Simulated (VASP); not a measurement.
Zn2CdSe3: single point with PBE

Zn2CdSe3:

```
Zn Cd Se
1.0
     4.19351    0.00000    0.00000
    -2.09676    3.63169    0.00000
     0.00000    0.00000   10.14806
Zn Cd Se
2 1 3
Cartesian
  0.0000 2.4211 3.4546
  2.0968 1.2106 6.6758
  0.0000 0.0000 0.0308
  0.0000 0.0000 2.6920
  2.0968 1.2106 9.1338
  0.0000 2.4211 5.9202
```

| Item | Value |
| --- | --- |
| Program | VASP 6.6.1 |
| Task | single point |
| Functional | PBE |
| Potentials or basis | VASP PAW PBE potentials, release 64 (Zn, Cd, Se) |
| Cutoff | 500 eV |
| k mesh | 6 × 6 × 2 |
| Occupations | gaussian, width 0.1 eV |
| Spin | no spin polarisation |

```json
{
 "Pressure": "-0.2 GPa",
 "Largest force": "0.062 eV/Å",
 "Band gap on the k mesh": "0.72 eV"
}
```

Forces in eV/Å, atoms in the order of the input:
```
Zn   0.000  0.000 -0.055
Zn   0.000  0.000 -0.054
Cd   0.000  0.000 -0.023
Se   0.000  0.000  0.011
Se   0.000  0.000  0.062
Se   0.000  0.000  0.059
```

Stress tensor (GPa, compression positive):
```
-0.66  0.00  0.00
 0.00 -0.66  0.00
 0.00  0.00  0.75
```

Levels at points of the mesh, in eV from the valence-band top:
```tsv
k point	band 24	band 25	band 26	band 27	band 28	band 29	band 30	band 31
(0.00, 0.00, 0.00)	-0.63	-0.10	0.00	0.00	0.72	2.04	2.68	5.65
(0.50, 0.00, 0.00)	-1.79	-1.67	-1.29	-0.93	2.93	3.27	3.35	3.61
(0.00, 0.00, 0.50)	-0.46	-0.46	-0.10	-0.10	1.85	1.95	2.52	5.25
(0.50, 0.00, 0.50)	-1.94	-1.61	-0.82	-0.73	2.31	3.15	3.71	4.33
```

It took 78 s on 1 thread of Intel Xeon 8481C (shared host), peak memory 0.3 GiB.

Caveat: semilocal functionals underestimate gaps, and a narrow one can read as zero.
